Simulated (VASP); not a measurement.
**Cu: relaxation of cell and atoms with RPBE+D4**

Cu:

```xyz
2
Lattice="1.2185 -3.9764 0.0000 1.2185 3.9764 0.0000 0.0000 0.0000 2.4755" Properties=species:S:1:pos:R:3 pbc="T T T"
Cu    1.2185   -2.9118    1.8566
Cu    1.2185    2.9118    0.6189
```

```
Program                : VASP 6.6.1
Task                   : relaxation of cell and atoms
Functional             : RPBE
Dispersion             : D4
Potentials or basis    : VASP PAW PBE potentials, release 64 (Cu)
Cutoff                 : 600 eV
k mesh                 : 11 × 11 × 11
Occupations            : fermi-dirac, width 0.05 eV
Spin                   : no spin polarisation
Dipole correction      : no
Further INCAR settings : ALGO = Normal; EDIFF = 1e-06; IBRION = 2; EDIFFG = -0.01; NSW = 60; ISIF = 3
```

- Relaxed volume: 11.83 Å³/atom
- Relaxed cell: a = 4.131 Å, b = 4.131 Å, c = 2.473 Å, α = 90.00°, β = 90.00°, γ = 145.92°
- Space group after relaxing (to 0.1 Å): Cmcm (No. 63)
- Energy gained by relaxing: 1.5 meV/atom
- Ionic steps: 4
- Pressure after relaxing: 0.0 GPa
- Band gap on the k mesh: zero (bands 11 and 12 overlap by 5.53 eV)
- Dispersion energy per atom: -1.125 eV

Step by step:
```
step  energy change (eV)  largest force (eV/Å)  pressure (GPa)  volume (Å³)
   1              0.0000                0.1098           -1.91        23.99
   2             -0.0024                0.0348            1.06        23.50
   3             -0.0028                0.0564            0.31        23.62
   4             -0.0031                0.0005            0.00        23.65
```

Final structure:
```cif
data_structure
_symmetry_space_group_name_H-M 'P 1'
_symmetry_Int_Tables_number 1
_cell_length_a 4.1315
_cell_length_b 4.1315
_cell_length_c 2.4732
_cell_angle_alpha 90.000
_cell_angle_beta 90.000
_cell_angle_gamma 145.922
_cell_volume 23.65
loop_
_atom_site_label
_atom_site_type_symbol
_atom_site_fract_x
_atom_site_fract_y
_atom_site_fract_z
_atom_site_occupancy
Cu1 Cu 0.86701 0.13299 0.75000 1
Cu2 Cu 0.13299 0.86701 0.25000 1
```

Levels at points of the mesh, in eV from the Fermi level:
| k point | band 7 | band 8 | band 9 | band 10 | band 11 | band 12 | band 13 | band 14 | band 15 |
| --- | --- | --- | --- | --- | --- | --- | --- | --- | --- |
| (0.00, 0.00, 0.00) | -2.36 | -2.08 | -1.87 | -1.74 | -1.47 | -0.09 | 4.94 | 14.72 | 18.74 |

Run time: 3.3 min on 1 thread of AMD EPYC 9R45 96-Core Processor (Zen 5), on a shared host, peak memory 0.2 GiB.

Caveat: the dispersion term is far too large for a dense solid, which distorts pressure and volume; the PAW data sets were made with another functional, which shifts forces and pressure a little.
